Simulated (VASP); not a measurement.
# SnGe2 (P6_3/mmc) in VASP: single point with PBE

Aim: the single point of SnGe2 with PBE.

All numbers are computed with VASP 6.6.1; they aren't measurements. Logs are shortened: lines on timing, memory, paths and dates and some standing lists are left out, and cuts for length are marked.

## (1) The cell of the first run

Symmetry: P6_3/mmc, No. 194, hexagonal system. The conventional cell has a = 5.102 Å, b = 5.102 Å, c = 5.850 Å, α = 90.00°, β = 90.00°, γ = 120.00°. Within 3.9 Å of Sn (site symmetry -6m2) lie 11 Ge at 2.92 to 3.29 Å. Within 3.9 Å of Ge (site symmetry -3m) lie 8 Ge at 2.92 to 3.29 Å and 6 Sn at 3.29 Å. Within 3.9 Å of Ge (site symmetry -6m2) lie 5 Sn at 2.92 to 2.95 Å and 6 Ge at 3.29 Å.

The cell was generated, and may not be a known phase.

## (2) Single point, PBE

Contents of INCAR:

```
ALGO     = Normal         # electronic algorithm
EDIFF    = 1E-6           # SCF threshold, eV
ENCUT    = 500            # plane-wave cutoff, eV
GGA      = PE             # functional
GGA_COMPAT= F            
ISIF     = 2              # what is computed and relaxed
ISMEAR   = 0              # smearing method
LASPH    = T              # aspherical terms in the spheres
LCHARG   = F              # write CHGCAR
LREAL    = F              # projectors in reciprocal space
LWAVE    = F              # write WAVECAR
NBANDS   = 51             # bands
NELM     = 120            # most SCF steps
PREC     = Accurate       # precision mode
SIGMA    = 0.2            # smearing width, eV
```

Contents of KPOINTS:

```
k-points
0
Gamma
  4 4 3
```

Contents of POSCAR:

```
SnGe2
1.0
    5.1017849165      0.0000000000      0.0000000000
   -2.5508924582      4.4182753423      0.0000000000
    0.0000000000      0.0000000000      5.8496613450
Sn Ge
2 4
Direct
    0.6666666667      0.3333333333      0.7500000000
    0.3333333333      0.6666666667      0.2500000000
    0.0000000000      0.0000000000      0.5000000000
    0.0000000000      0.0000000000      0.0000000000
    0.3333333333      0.6666666667      0.7500000000
    0.6666666667      0.3333333333      0.2500000000
```

Potentials or basis: VASP PAW PBE potentials, release 64 (Sn_d, Ge_d).

Run with:

```bash
$ cat potpaw_PBE.64/Sn_d/POTCAR potpaw_PBE.64/Ge_d/POTCAR > POTCAR
$ mpirun -np 1 vasp_std > vasp.out
```

OUTCAR:

```text
EDIFF = 1E-6
   ENCUT = 500
   GGA = PE
   ISIF = 2
   ISMEAR = 0
   LASPH = T
   LREAL = F
   NELM = 120
   PREC = Accurate

 ion  position               nearest neighbor table
   1  0.667  0.333  0.750-   6 2.92   6 2.92   5 2.95   5 2.95   5 2.95   3 3.29   4 3.29   3 3.29
                             4 3.29   3 3.29   4 3.29
   2  0.333  0.667  0.250-   5 2.92   5 2.92   6 2.95   6 2.95   6 2.95   3 3.29   4 3.29   4 3.29
                             3 3.29   4 3.29   3 3.29
   3  0.000  0.000  0.500-   1 3.29   2 3.29   2 3.29   1 3.29   1 3.29   2 3.29
   4  0.000  0.000  0.000-   1 3.29   2 3.29   2 3.29   1 3.29   1 3.29   2 3.29
   5  0.333  0.667  0.750-   2 2.92   2 2.92   1 2.95   1 2.95   1 2.95
   6  0.667  0.333  0.250-   1 2.92   1 2.92   2 2.95   2 2.95   2 2.95

  LATTYP: Found a hexagonal cell.
 ALAT       =     5.1017849165
 C/A-ratio  =     1.1465911325

  Lattice vectors:

 A1 = (   5.1017849165,   0.0000000000,   0.0000000000)
 A2 = (  -2.5508924582,   4.4182753423,   0.0000000000)
 A3 = (   0.0000000000,   0.0000000000,   5.8496613450)

Analysis of symmetry for initial positions (statically):
=====================================================================
 Subroutine PRICEL returns:
 Original cell was already a primitive cell.

 Routine SETGRP: Setting up the symmetry group for a
 hexagonal supercell.

 Subroutine GETGRP returns: Found 24 space group operations
 (whereof 12 operations were pure point group operations)
 out of a pool of 24 trial point group operations.

The static configuration has the point symmetry D_3d.
 The point group associated with its full space group is D_6h.

Analysis of symmetry for dynamics (positions and initial velocities):
=====================================================================
 Subroutine PRICEL returns:
 Original cell was already a primitive cell.

 Routine SETGRP: Setting up the symmetry group for a
 hexagonal supercell.

 Subroutine GETGRP returns: Found 24 space group operations
 (whereof 12 operations were pure point group operations)
 out of a pool of 24 trial point group operations.

The dynamic configuration has the point symmetry D_3d.
 The point group associated with its full space group is D_6h.

 Subroutine INISYM returns: Found 24 space group operations
 (whereof 12 operations are pure point group operations),
 and found     1 'primitive' translations

----------------------------------------------------------------------------------------

                                     Primitive cell

  volume of cell :     131.8577

  direct lattice vectors                    reciprocal lattice vectors
     5.101784916  0.000000000  0.000000000     0.196009831  0.113166329  0.000000000
    -2.550892458  4.418275342  0.000000000     0.000000000  0.226332658  0.000000000
     0.000000000  0.000000000  5.849661345     0.000000000  0.000000000  0.170950067

  length of vectors
     5.101784916  5.101784916  5.849661345     0.226332658  0.226332658  0.170950067

  position of ions in fractional coordinates (direct lattice)
     0.666666667  0.333333333  0.750000000
     0.333333333  0.666666667  0.250000000
     0.000000000  0.000000000  0.500000000
     0.000000000  0.000000000  0.000000000
     0.333333333  0.666666667  0.750000000
     0.666666667  0.333333333  0.250000000

  ion indices of the primitive-cell ions
   primitive index   ion index
                 1           1
                 2           2
                 3           3
                 4           4
                 5           5
                 6           6

----------------------------------------------------------------------------------------

 KPOINTS: k-points

Automatic generation of k-mesh.
 Grid dimensions read from file:
 generate k-points for:    4    4    3

 Generating k-lattice:

  Cartesian coordinates                     Fractional coordinates (reciprocal lattice)
     0.049002458  0.028291582  0.000000000     0.250000000  0.000000000  0.000000000
     0.000000000  0.056583164  0.000000000     0.000000000  0.250000000  0.000000000
     0.000000000  0.000000000  0.056983356     0.000000000  0.000000000  0.333333333

  Length of vectors
     0.056583164  0.056583164  0.056983356

  Shift w.r.t. Gamma in fractional coordinates (k-lattice)
     0.000000000  0.000000000  0.000000000

 Subroutine IBZKPT returns following result:
 ===========================================

 Found      8 irreducible k-points:

 Following reciprocal coordinates:
            Coordinates               Weight
  0.000000  0.000000  0.000000      1.000000
  0.250000  0.000000  0.000000      6.000000
  0.500000  0.000000  0.000000      3.000000
  0.250000  0.250000  0.000000      6.000000
  0.000000  0.000000  0.333333      2.000000
  0.250000  0.000000  0.333333     12.000000
  0.500000  0.000000  0.333333      6.000000
  0.250000  0.250000  0.333333     12.000000
   k-points           NKPTS =      8   k-points in BZ     NKDIM =      8   number of bands    NBANDS=     51
   number of dos      NEDOS =    301   number of ions     NIONS =      6
   total plane-waves  NPLWV =  76800
   dimension x,y,z NGX =    40 NGY =   40 NGZ =   48
   dimension x,y,z NGXF=    80 NGYF=   80 NGZF=   96
   ions per type =               2   4
   NGX,Y,Z   is equivalent  to a cutoff of  13.03, 13.03, 13.64 a.u.
   NGXF,Y,Z  is equivalent  to a cutoff of  26.07, 26.07, 27.28 a.u.
 SYSTEM =  unknown system
   PREC   = accura    normal or accurate (medium, high low for compatibility)
   ISTART =      0    job   : 0-new  1-cont  2-samecut
   ICHARG =      2    charge: 1-file 2-atom 10-const
   ISPIN  =      1    spin polarized calculation?
   LNONCOLLINEAR =      F non collinear calculations
   LSORBIT =      F    spin-orbit coupling
   LASPH  =      T    aspherical Exc in radial PAW
   ENCUT  =  500.0 eV  36.75 Ry    6.06 a.u.   9.30  9.30 10.67*2*pi/ulx,y,z
   NELM   =    120;   NELMIN=  2; NELMDL= -5     # of ELM steps
   EDIFF  = 0.1E-05   stopping-criterion for ELM
   LREAL  =      F    real-space projection
   EDIFFG = 0.1E-04   stopping-criterion for IOM
   NSW    =      0    number of steps for IOM
   IBRION =     -1    ionic relax: 0-MD 1-quasi-New 2-CG
   NFREE  =      0    steps in history (QN), initial steepest desc. (CG)
   ISIF   =      2    stress and relaxation
   ISYM   =      2    0-nonsym 1-usesym 2-fastsym
   POTIM  = 0.5000    time-step for ionic-motion
   TEBEG  =    0.0;   TEEND  =   0.0 temperature during run
   PSTRESS=    0.0 pullay stress
   NELECT =      84.0000    total number of electrons
   NUPDOWN=      -1.0000    fix difference up-down
   EMIN   =  10.00;   EMAX   =-10.00  energy-range for DOS
   EFERMI =   0.00;   METHOD = LEGACY
   ISMEAR =     0;   SIGMA  =   0.20  broadening in eV -4-tet -1-fermi 0-gaus
   EFERMI_NEDOS =   21; number of points for ismear=-14 and -15
   IALGO  =     38    algorithm
   IMIX   =      4    mixing-type and parameters
     AMIX     =   0.40;   BMIX     =  1.00
     AMIX_MAG =   1.60;   BMIX_MAG =  1.00
  volume/ion in A,a.u.               =      21.98       148.30
  Fermi-wavevector in a.u.,A,eV,Ry     =   1.408638  2.661940 26.997507  1.984261
  Thomas-Fermi vector in A             =   2.530775
   LORBIT       =      0    0 simple, 1 ext, 2 COOP (PROOUT), +10 PAW based schemes
   GGA     = PE    functional components
   LHFCALC =     F    Hartree Fock is set to
   AEXX    =    0.0000 exact exchange contribution
   IVDW    =     0    specifies the selected vdW correction
   LEPSILON=     F    determine dielectric tensor
   LRPA    =     F    only Hartree local field effects (RPA)
 non-spin polarized calculation
 Gauss-broadening in eV      SIGMA  =   0.20
  energy-cutoff  :      500.00
  volume of cell :      131.86
 maximum number of plane-waves:      3374
 NGX is ok and might be reduce to    40
   NGX = 19   NGY = 19   NGZ = 21

 number of electron      84.0000033 magnetization

 Free energy of the ion-electron system (eV)
  ---------------------------------------------------
  ext. energy  EPLUGINS =         0.00000000
  ---------------------------------------------------
  free energy    TOTEN  =       -24.13706354 eV

  energy without entropy =      -24.06703666  energy(sigma->0) =      -24.10205010

 E-fermi :   7.1195     XC(G=0): -10.8393

 val. band max:        7.0778731693   @ k =   0.2500   0.0000   0.3333
 cond. band min:       7.3013695091   @ k =   0.5000   0.0000   0.0000
 fundamental gap:      0.2234963398
 Fermi energy:         7.1195015822

 k-point     1 :       0.0000    0.0000    0.0000
  band No.  band energies     occupation
      1     -17.9008      2.00000
      2     -17.8674      2.00000
      3     -17.8674      2.00000
      4     -17.8637      2.00000
      5     -17.8637      2.00000
      6     -17.8609      2.00000
[... 43 lines left out ...]
     50      11.6326      0.00000
     51      11.6326      0.00000

 k-point     2 :       0.2500    0.0000    0.0000
  band No.  band energies     occupation
      1     -17.9006      2.00000
      2     -17.8674      2.00000
      3     -17.8672      2.00000
      4     -17.8639      2.00000
      5     -17.8638      2.00000
      6     -17.8605      2.00000
[... 43 lines left out ...]
     50      12.1734      0.00000
     51      12.1947      0.00000

 k-point     3 :       0.5000    0.0000    0.0000
  band No.  band energies     occupation
      1     -17.9005      2.00000
      2     -17.8673      2.00000
      3     -17.8669      2.00000
      4     -17.8640      2.00000
      5     -17.8639      2.00000
      6     -17.8600      2.00000
[... 43 lines left out ...]
     50      12.8417      0.00000
     51      13.1942      0.00000
[... 163 lines left out ...]
 k-point     7 :       0.5000    0.0000    0.3333
  band No.  band energies     occupation
      1     -17.8738      2.00000
      2     -17.8637      2.00000
      3     -17.8634      2.00000
      4     -17.8611      2.00000
      5     -17.8610      2.00000
      6     -17.8568      2.00000
[... 43 lines left out ...]
     50      10.6885      0.00000
     51      11.9896      0.00000

 k-point     8 :       0.2500    0.2500    0.3333
  band No.  band energies     occupation
      1     -17.8738      2.00000
      2     -17.8637      2.00000
      3     -17.8635      2.00000
      4     -17.8611      2.00000
      5     -17.8610      2.00000
      6     -17.8567      2.00000
[... 43 lines left out ...]
     50      11.5824      0.00000
     51      11.6853      0.00000

------------------------ aborting loop because EDIFF is reached ----------------------------------------

  FORCE on cell =-STRESS in cart. coord.  units (eV):
  Direction    XX          YY          ZZ          XY          YZ          ZX
  --------------------------------------------------------------------------------------
  -------------------------------------------------------------------------------------
  Total       -0.0052778     -0.0052778     -0.6644451     -0.0000000     -0.0000000      0.0000000
  in kB       -0.0641292     -0.0641292     -8.0735403     -0.0000000     -0.0000000      0.0000000
  external PRESSURE =      -2.7339329 kB  Pullay stress =       0.0000000 kB

 VOLUME and BASIS-vectors are now :
 -----------------------------------------------------------------------------
  energy-cutoff  :      500.00
  volume of cell :      131.86
      direct lattice vectors                 reciprocal lattice vectors
     5.101784916  0.000000000  0.000000000     0.196009831  0.113166329  0.000000000
    -2.550892458  4.418275342  0.000000000     0.000000000  0.226332658  0.000000000
     0.000000000  0.000000000  5.849661345     0.000000000  0.000000000  0.170950067

 POSITION                                       TOTAL-FORCE (eV/Angst)
 -----------------------------------------------------------------------------------
      2.55089      1.47276      4.38725         0.000000     -0.000000      0.000000
     -0.00000      2.94552      1.46242        -0.000000      0.000000      0.000000
      0.00000      0.00000      2.92483         0.000000      0.000000      0.000000
      0.00000      0.00000      0.00000         0.000000      0.000000      0.000000
     -0.00000      2.94552      4.38725         0.000000      0.000000      0.000000
      2.55089      1.47276      1.46242        -0.000000      0.000000      0.000000
 -----------------------------------------------------------------------------------
    total drift:                               -0.000000      0.000000     -0.000000

  FREE ENERGIE OF THE ION-ELECTRON SYSTEM (eV)
  ---------------------------------------------------
  free  energy   TOTEN  =       -24.1370635432 eV

  energy  without entropy=      -24.0670366643  energy(sigma->0) =      -24.10205010
```

It used 93 s of CPU time on 1 thread of Intel Xeon 8481C, on a shared host.

Results:

* Free energy: -24.1371 eV
* Pressure: -0.3 GPa
* Band gap on the k mesh: zero (bands 42 and 43 overlap by 2.06 eV)

Caveat: spin-orbit coupling is left out, which moves the levels of the heavy elements.

The gap in the log of VASP goes by the Fermi energy; the results here count the filled bands.